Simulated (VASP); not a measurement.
## B2Rh: single point with PBE

B2Rh, a sheet with vacuum:

```
CELL_PARAMETERS angstrom
3.26833 0.00000 0.00000
-1.63416 2.83045 0.00000
0.00000 0.00000 15.00000
ATOMIC_POSITIONS crystal
B 0.33333 0.66667 0.47938
B 0.66667 0.33333 0.47938
Rh 0.00000 0.00000 0.52062
```

The cell was generated, and may not be a known phase.

```
Program             : VASP 6.6.1
Task                : single point
Functional          : PBE
Potentials or basis : VASP PAW PBE potentials, release 64 (B, Rh_pv)
Cutoff              : 420 eV
k mesh              : 6 × 6 × 1
Occupations         : gaussian, width 0.1 eV
Spin                : no spin polarisation
```

| Property | Result |
| --- | --- |
| Largest force | 0.552 eV/Å |
| Band gap on the k mesh | zero (an odd number of electrons rules out a gap without spin polarisation) |

Forces in eV/Å, atoms in the order of the input:
```
B    0.000  0.000 -0.276
B    0.000  0.000 -0.276
Rh   0.000  0.000  0.552
```

Levels at points of the mesh, in eV from the Fermi level:
```tsv
k point	band 6	band 7	band 8	band 9	band 10	band 11	band 12	band 13	band 14	band 15
(0.00, 0.00, 0.00)	-8.42	-6.92	-4.23	-4.23	-1.96	2.29	3.20	3.64	3.67	3.67
(0.50, 0.00, 0.00)	-6.58	-4.60	-4.46	-4.33	-3.64	-0.79	0.07	1.22	5.70	6.77
```

It took 35 s on 1 thread of Intel Xeon 8481C, with other jobs on the host, peak memory 0.22 GiB.

Caveat: the k points lie up to 0.37 Å⁻¹ apart, too coarse for converged energies and pressures of a metal; an odd number of electrons without spin polarisation forces a metal; a magnetic or distorted state may lie lower.
